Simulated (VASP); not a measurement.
# K3Pd (I4/mmm) in VASP: relaxation of cell and atoms with PBE

Aim: the relaxation of cell and atoms of K3Pd with PBE.

Everything below comes from runs of VASP 6.6.1. Logs are shortened: lines on timing, memory, paths and dates and some standing lists are left out, and cuts for length are marked.

## (1) The cell of the first run

It takes space group I4/mmm (No. 139, tetragonal). Conventional cell: a = 5.253 Å, b = 5.253 Å, c = 11.735 Å, α = 90.00°, β = 90.00°, γ = 90.00°. Within 4.9 Å of K (site symmetry 4/mmm) lie 4 Pd at 3.71 Å and 8 K at 3.94 Å. Within 4.9 Å of K (site symmetry -4m2) lie 8 K at 3.71 to 3.94 Å and 4 Pd at 3.94 Å. Within 4.9 Å of Pd (site symmetry 4/mmm) lie 12 K at 3.71 to 3.94 Å.

## (2) Relaxation of cell and atoms, PBE

INCAR

```
  ALGO = Fast
  EDIFF = 1E-6
  EDIFFG = -0.01
  ENCUT = 600
  GGA = PE
  IBRION = 2
  ISIF = 3
  ISMEAR = 0
  KPAR = 2
  LASPH = T
  LCHARG = F
  LREAL = F
  LWAVE = F
  NELM = 80
  NSW = 100
  PREC = Accurate
  SIGMA = 0.1
```

KPOINTS

```
k-points
0
Gamma
  12 12 12
```

POSCAR

```
K3Pd
1.0
   -2.6267499744      2.6267499744      5.8675453973
    2.6267499744     -2.6267499744      5.8675453973
    2.6267499744      2.6267499744     -5.8675453973
K Pd
3 1
Direct
    0.5000000000      0.5000000000      0.0000000000
    0.2500000000      0.7500000000      0.5000000000
    0.7500000000      0.2500000000      0.5000000000
    0.0000000000      0.0000000000      0.0000000000
```

Potentials or basis: VASP PAW PBE potentials, release 64 (K_sv, Pd).

Command:

```console
$ cat potpaw_PBE.64/K_sv/POTCAR potpaw_PBE.64/Pd/POTCAR > POTCAR
$ mpirun -np 2 vasp_std > vasp.out
```

OUTCAR:

```text
EDIFF = 1E-6
   EDIFFG = -0.01
   ENCUT = 600
   GGA = PE
   IBRION = 2
   ISIF = 3
   ISMEAR = 0
   LASPH = T
   LREAL = F
   NELM = 80
   NSW = 100
   PREC = Accurate

 ion  position               nearest neighbor table
   1  0.500  0.500  0.000-
   2  0.250  0.750  0.500-   3 3.71   3 3.71   3 3.71   3 3.71
   3  0.750  0.250  0.500-   2 3.71   2 3.71   2 3.71   2 3.71
   4  0.000  0.000  0.000-

  LATTYP: Found a body centered tetragonal cell.
 ALAT       =     5.2534999488
 C/A-ratio  =     2.2337662337

  Lattice vectors:

 A1 = (  -2.6267499744,   2.6267499744,   5.8675453973)
 A2 = (   2.6267499744,  -2.6267499744,   5.8675453973)
 A3 = (   2.6267499744,   2.6267499744,  -5.8675453973)

Analysis of symmetry for initial positions (statically):
=====================================================================
 Subroutine PRICEL returns:
 Original cell was already a primitive cell.

 Routine SETGRP: Setting up the symmetry group for a
 body centered tetragonal supercell.

 Subroutine GETGRP returns: Found 16 space group operations
 (whereof 16 operations were pure point group operations)
 out of a pool of 16 trial point group operations.

The static configuration has the point symmetry D_4h.

Analysis of symmetry for dynamics (positions and initial velocities):
=====================================================================
 Subroutine PRICEL returns:
 Original cell was already a primitive cell.

 Routine SETGRP: Setting up the symmetry group for a
 body centered tetragonal supercell.

 Subroutine GETGRP returns: Found 16 space group operations
 (whereof 16 operations were pure point group operations)
 out of a pool of 16 trial point group operations.

The dynamic configuration has the point symmetry D_4h.

 Subroutine INISYM returns: Found 16 space group operations
 (whereof 16 operations are pure point group operations),
 and found     1 'primitive' translations

----------------------------------------------------------------------------------------

                                     Primitive cell

  volume of cell :     161.9399

  direct lattice vectors                    reciprocal lattice vectors
    -2.626749974  2.626749974  5.867545397     0.000000000  0.190349293  0.085214509
     2.626749974 -2.626749974  5.867545397     0.190349293  0.000000000  0.085214509
     2.626749974  2.626749974 -5.867545397     0.190349293  0.190349293  0.000000000

  length of vectors
     6.944618049  6.944618049  6.944618049     0.208553029  0.208553029  0.269194551

  position of ions in fractional coordinates (direct lattice)
     0.500000000  0.500000000  0.000000000
     0.250000000  0.750000000  0.500000000
     0.750000000  0.250000000  0.500000000
     0.000000000  0.000000000  0.000000000

  ion indices of the primitive-cell ions
   primitive index   ion index
                 1           1
                 2           2
                 3           3
                 4           4

----------------------------------------------------------------------------------------

 KPOINTS: k-points

Automatic generation of k-mesh.
 Grid dimensions read from file:
 generate k-points for:   12   12   12

 Generating k-lattice:

  Cartesian coordinates                     Fractional coordinates (reciprocal lattice)
     0.000000000  0.015862441  0.007101209     0.083333333  0.000000000 -0.000000000
     0.015862441  0.000000000  0.007101209     0.000000000  0.083333333 -0.000000000
     0.015862441  0.015862441  0.000000000     0.000000000  0.000000000  0.083333333

  Length of vectors
     0.017379419  0.017379419  0.022432879

  Shift w.r.t. Gamma in fractional coordinates (k-lattice)
     0.000000000  0.000000000  0.000000000

 Subroutine IBZKPT returns following result:
 ===========================================

 Found    163 irreducible k-points:

 Following reciprocal coordinates:
            Coordinates               Weight
  0.000000  0.000000  0.000000      1.000000
  0.083333 -0.000000  0.000000      8.000000
  0.166667  0.000000  0.000000      8.000000
  0.250000  0.000000 -0.000000      8.000000
  0.333333  0.000000 -0.000000      8.000000
  0.416667  0.000000  0.000000      8.000000
[... 16 lines left out ...]
  0.500000  0.166667 -0.000000     16.000000
 -0.416667  0.166667  0.000000     16.000000
 [... further k-points ...]
   k-points           NKPTS =    163   k-points in BZ     NKDIM =    163   number of bands    NBANDS=     22
   number of dos      NEDOS =    301   number of ions     NIONS =      4
   total plane-waves  NPLWV = 175616
   dimension x,y,z NGX =    56 NGY =   56 NGZ =   56
   dimension x,y,z NGXF=   112 NGYF=  112 NGZF=  112
   ions per type =               3   1
   NGX,Y,Z   is equivalent  to a cutoff of  13.41, 13.41, 13.41 a.u.
   NGXF,Y,Z  is equivalent  to a cutoff of  26.81, 26.81, 26.81 a.u.
 SYSTEM =  unknown system
   PREC   = accura    normal or accurate (medium, high low for compatibility)
   ISTART =      0    job   : 0-new  1-cont  2-samecut
   ICHARG =      2    charge: 1-file 2-atom 10-const
   ISPIN  =      1    spin polarized calculation?
   LNONCOLLINEAR =      F non collinear calculations
   LSORBIT =      F    spin-orbit coupling
   LASPH  =      T    aspherical Exc in radial PAW
   ENCUT  =  600.0 eV  44.10 Ry    6.64 a.u.  13.87 13.87 13.87*2*pi/ulx,y,z
   NELM   =     80;   NELMIN=  2; NELMDL= -5     # of ELM steps
   EDIFF  = 0.1E-05   stopping-criterion for ELM
   LREAL  =      F    real-space projection
   EDIFFG = -.1E-01   stopping-criterion for IOM
   NSW    =    100    number of steps for IOM
   IBRION =      2    ionic relax: 0-MD 1-quasi-New 2-CG
   NFREE  =      1    steps in history (QN), initial steepest desc. (CG)
   ISIF   =      3    stress and relaxation
   ISYM   =      2    0-nonsym 1-usesym 2-fastsym
   POTIM  = 0.5000    time-step for ionic-motion
   TEBEG  =    0.0;   TEEND  =   0.0 temperature during run
   PSTRESS=    0.0 pullay stress
   NELECT =      37.0000    total number of electrons
   NUPDOWN=      -1.0000    fix difference up-down
   EMIN   =  10.00;   EMAX   =-10.00  energy-range for DOS
   EFERMI =   0.00;   METHOD = LEGACY
   ISMEAR =     0;   SIGMA  =   0.10  broadening in eV -4-tet -1-fermi 0-gaus
   EFERMI_NEDOS =   21; number of points for ismear=-14 and -15
   IALGO  =     68    algorithm
   IMIX   =      4    mixing-type and parameters
     AMIX     =   0.40;   BMIX     =  1.00
     AMIX_MAG =   1.60;   BMIX_MAG =  1.00
  volume/ion in A,a.u.               =      40.48       273.21
  Fermi-wavevector in a.u.,A,eV,Ry     =   1.000823  1.891282 13.628240  1.001647
  Thomas-Fermi vector in A             =   2.133205
   LORBIT       =      0    0 simple, 1 ext, 2 COOP (PROOUT), +10 PAW based schemes
   GGA     = PE    functional components
   LHFCALC =     F    Hartree Fock is set to
   AEXX    =    0.0000 exact exchange contribution
   IVDW    =     0    specifies the selected vdW correction
   LEPSILON=     F    determine dielectric tensor
   LRPA    =     F    only Hartree local field effects (RPA)
 conjugate gradient relaxation of ions
 non-spin polarized calculation
 RMM-DIIS sequential band-by-band and
 Gauss-broadening in eV      SIGMA  =   0.10
  energy-cutoff  :      600.00
  volume of cell :      161.94
 maximum number of plane-waves:      5500
   NGX = 27   NGY = 27   NGZ = 27

--------------------------------------- Ionic step        1  -------------------------------------------

 number of electron      37.0000001 magnetization

 Free energy of the ion-electron system (eV)
  ---------------------------------------------------
  ext. energy  EPLUGINS =         0.00000000
  ---------------------------------------------------
  free energy    TOTEN  =        -7.54630678 eV

  energy without entropy =       -7.53801509  energy(sigma->0) =       -7.54216093

------------------------ aborting loop because EDIFF is reached ----------------------------------------

  FORCE on cell =-STRESS in cart. coord.  units (eV):
  Direction    XX          YY          ZZ          XY          YZ          ZX
  --------------------------------------------------------------------------------------
  -------------------------------------------------------------------------------------
  Total        0.4061975      0.4061975     -1.2452511      0.0000000     -0.0000000      0.0000000
  in kB        4.0187767      4.0187767    -12.3200820      0.0000000     -0.0000000      0.0000000
  external PRESSURE =      -1.4275095 kB  Pullay stress =       0.0000000 kB
[... 95 lines left out ...]
  FREE ENERGIE OF THE ION-ELECTRON SYSTEM (eV)
  ---------------------------------------------------
  free  energy   TOTEN  =        -7.6186187126 eV

  energy  without entropy=       -7.6092501970  energy(sigma->0) =       -7.61393445

[... ionic steps 4 to 9 ...]

--------------------------------------- Ionic step       10  -------------------------------------------

 number of electron      37.0000001 magnetization

------------------------ aborting loop because EDIFF is reached ----------------------------------------

  FORCE on cell =-STRESS in cart. coord.  units (eV):
  Direction    XX          YY          ZZ          XY          YZ          ZX
  --------------------------------------------------------------------------------------
  -------------------------------------------------------------------------------------
  Total       -0.0159080     -0.0159080     -0.1434172      0.0000000     -0.0000000      0.0000000
  in kB       -0.1629818     -0.1629818     -1.4693498      0.0000000     -0.0000000      0.0000000
  external PRESSURE =      -0.5984378 kB  Pullay stress =       0.0000000 kB
[... 61 lines left out ...]
  energy  without entropy=       -7.6653040240  energy(sigma->0) =       -7.67239756

--------------------------------------- Ionic step       12  -------------------------------------------

 number of electron      37.0000002 magnetization

 Free energy of the ion-electron system (eV)
  ---------------------------------------------------
  ext. energy  EPLUGINS =         0.00000000
  ---------------------------------------------------
  free energy    TOTEN  =        -7.68188982 eV

  energy without entropy =       -7.66659745  energy(sigma->0) =       -7.67424364

 E-fermi :   1.5029     XC(G=0):  -7.5002

 val. band max:        1.5002248648   @ k =   0.2500   0.1667   0.1667
 cond. band min:       1.5044411380   @ k =  -0.4167   0.5000   0.0833
 fundamental gap:      0.0042162732
 Fermi energy:         1.5029359116

 k-point     1 :       0.0000    0.0000    0.0000
  band No.  band energies     occupation
      1     -30.7908      2.00000
      2     -30.0897      2.00000
      3     -30.0747      2.00000
      4     -14.3498      2.00000
      5     -14.2850      2.00000
      6     -14.2850      2.00000
[... 574 lines left out ...]
      6     -14.2869      2.00000
[... 14 lines left out ...]
     21       3.1092      0.00000
     22       3.8725      0.00000

 [... further k-points ...]

------------------------ aborting loop because EDIFF is reached ----------------------------------------

  FORCE on cell =-STRESS in cart. coord.  units (eV):
  Direction    XX          YY          ZZ          XY          YZ          ZX
  --------------------------------------------------------------------------------------
  -------------------------------------------------------------------------------------
  Total        0.0105136      0.0105136     -0.0279315      0.0000000      0.0000000      0.0000000
  in kB        0.1085143      0.1085143     -0.2882895      0.0000000      0.0000000      0.0000000
  external PRESSURE =      -0.0237537 kB  Pullay stress =       0.0000000 kB
[... 19 lines left out ...]
  FREE ENERGIE OF THE ION-ELECTRON SYSTEM (eV)
  ---------------------------------------------------
  free  energy   TOTEN  =        -7.6818898235 eV

  energy  without entropy=       -7.6665974485  energy(sigma->0) =       -7.67424364

 reached required accuracy - stopping structural energy minimisation
```

Run time: 67 min. Hardware: 2 MPI ranks of AMD EPYC 9R45 (Zen 5), shared host; peak memory 0.93 GiB.

Results:

```yaml
Free_energy: -7.6819 eV
Relaxed_volume: 38.81 Å³/atom
Relaxed_cell: a = 6.145 Å, b = 6.145 Å, c = 6.145 Å, α = 123.24°, β = 123.24°, γ = 84.48°
Space_group_after_relaxing_to_0.1_Å: I4/mmm (No. 139)
Energy_gained_by_relaxing: 33.9 meV/atom
Ionic_steps: 12
Pressure_after_relaxing: 0.0 GPa
Band_gap_on_the_k_mesh: zero (an odd number of electrons rules out a gap without spin polarisation)
```

The path:
```csv
step,energy change (eV),largest force (eV/Å),pressure (GPa),volume (Å³)
1,0.0000,0.0000,-0.14,161.94
2,-0.0215,0.0000,-0.13,161.07
3,-0.0723,0.0000,-0.06,158.24
4,-0.1190,0.0000,0.27,151.43
5,-0.1205,0.0000,0.40,149.47
6,-0.1301,0.0000,0.00,155.28
7,-0.1303,0.0000,-0.05,156.07
8,-0.1303,0.0000,-0.04,156.20
9,-0.1303,0.0000,-0.06,156.47
10,-0.1311,0.0000,-0.06,156.38
11,-0.1332,0.0000,-0.05,156.08
12,-0.1356,0.0000,0.00,155.23
```

Final structure:
```
CELL_PARAMETERS angstrom
-2.92073 2.92073 4.54917
2.92073 -2.92073 4.54917
2.92073 2.92073 -4.54917
ATOMIC_POSITIONS crystal
K 0.50000 0.50000 0.00000
K 0.25000 0.75000 0.50000
K 0.75000 0.25000 0.50000
Pd 0.00000 0.00000 0.00000
```
